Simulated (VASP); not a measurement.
Input of a VASP 6.6.1 run:

Contents of INCAR:

```
  PREC = Accurate
  ENCUT = 600
  EDIFF = 1E-7
  ISMEAR = 0
  SIGMA = 0.2
  LREAL = F
  LASPH = T
  NELM = 120
  ALGO = Normal
  ISIF = 3
  LWAVE = F
  LCHARG = F
  GGA = PE
  IBRION = 2
  NSW = 36
  EDIFFG = -0.08
  GGA_COMPAT = F
  NELMIN = 4
```

Contents of KPOINTS:

```
Automatic mesh
0
Gamma
  4 4 4
```

POSCAR

```
Be6S
1.0
    4.5511184700      0.0000000000      0.0000000000
   -2.2755592300      3.9413842100      0.0000000000
    0.0000000000      0.0000000000      4.2174678200
Be S
6 1
Direct
    0.6688615100      0.6688615100      0.2607338700
    0.0000000000      0.6688615100      0.7392661300
    0.6688615100      0.0000000000      0.7392661300
    0.3311384900      0.3311384900      0.7392661300
    0.0000000000      0.3311384900      0.2607338700
    0.3311384900      0.0000000000      0.2607338700
    0.0000000000      0.0000000000      0.0000000000
```

Potentials or basis: VASP PAW PBE potentials, release 64 (Be, S).

The run is started by

```sh
$ cat potpaw_PBE.64/Be/POTCAR potpaw_PBE.64/S/POTCAR > POTCAR
$ mpirun -np 1 vasp_std > vasp.out
```

(1) Predict the relaxed cell.

(2) Estimate the relaxed volume.

## Answers

(1) a = 3.904 Å, b = 3.904 Å, c = 5.469 Å, α = 90.00°, β = 90.00°, γ = 120.00°.

(2) 10.31 Å³/atom.

Caveat: the k points lie up to 0.46 Å⁻¹ apart in the final cell; a cell axis changed by over 15 % at a fixed basis, so the end point is rough.

The PBE cell relaxation behind this (7 atoms in its input) needed 5 min on one MPI rank of Intel Xeon (Emerald Rapids). The host was shared with other jobs.
